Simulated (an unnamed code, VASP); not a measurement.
## AlN in VASP and in the unnamed code

The input INCAR:

```
SYSTEM = AlN
PREC = Accurate ; ENCUT = 520
EDIFF = 1E-6 ; ISMEAR = 0
SIGMA = 0.05 ; LREAL = .False.
LASPH = .True. ; NELM = 120
ALGO = Normal ; ISIF = 2
LWAVE = .False. ; LCHARG = .True.
LDIPOL = .True. ; IDIPOL = 3
DIPOL = 0.5 0.5 0.257 ; GGA = PE
IVDW = 12 ; LELF = .True.
LVHAR = .True. ; LVACPOTAV = .True.
NBANDS = 11 ; GGA_COMPAT = .False.
NELMDL = -8
```

The input KPOINTS:

```
regular mesh
0
Gamma
  9 9 1
  0 0 0
```

POSCAR

```
AlN
1.0
    3.1210850460      0.0000000000      0.0000000000
   -1.5605425230      2.7029389372      0.0000000000
    0.0000000000      0.0000000000     17.5000000000
Al N
1 1
Direct
    0.3333333333      0.6666666667      0.2571428571
    0.6666666667      0.3333333333      0.2571428571
```

Input for the unnamed code:

```yaml
crystal:
  lattice:
    - [3.121085046, 0.0, 0.0]
    - [-1.560542523, 2.7029389372, 0.0]
    - [0.0, 0.0, 17.5]
  atoms:
    - { symbol: Al, position: [0.3333333333, 0.6666666667, 0.2571428571] }
    - { symbol: "N", position: [0.6666666667, 0.3333333333, 0.2571428571] }
basis:
  ecutwfc: 420
kpoints:
  mp_grid: { grid: [9, 9, 1] }
hamiltonian:
  xc: pbe
  pseudopotentials: { kind: paw, paw: { folder: soft_1 } }
  dispersion: d3bj
scf:
  occupations: { method: gaussian, width: 0.05 }
output:
  forces: true
  eigenvalues: true
efield:
  axis: 3
  dipole_correction: true
  ramp_width: 0.04
```

Alike in both runs: task single point; functional PBE; dispersion D3(BJ); k mesh 9 × 9 × 1; occupations gaussian, width 0.05 eV; no spin polarisation.

|  | VASP | unnamed code |
| --- | --- | --- |
| version | VASP 6.6.1 | unnamed code |
| potentials or method | VASP PAW PBE potentials, release 64 (Al, N), cutoff 520 eV | scalar-relativistic, plane waves, PAW |
| valence electrons in the cell | 8 | 8 |

|  | VASP | unnamed code | unnamed code less VASP |
| --- | --- | --- | --- |
| gap on the k mesh at the Fermi level (eV) | 2.92 | 2.92 | -0.001 |
| least direct gap on the mesh (eV) | 3.63 | 3.63 | -0.004 |

Run times:

|  | VASP | unnamed code |
| --- | --- | --- |
| wall time | not given | 2.2 s |
| run on | 1 core | 1 thread |
| processor | Intel Xeon 8259CL | Arm Neoverse V1 |
| launch command | `mpirun -np 1 vasp_std > vasp.out` | `dft run input.yaml --threads 1 --pin off --max-ram 3072MiB --backend cpu --events-out ev --progress --plain --runs-dir out` |

Each time is that of a single run on a shared host, so it is rough. A time includes anything else that the run computed. The unnamed code was a development build. These times show the scale of the cost.
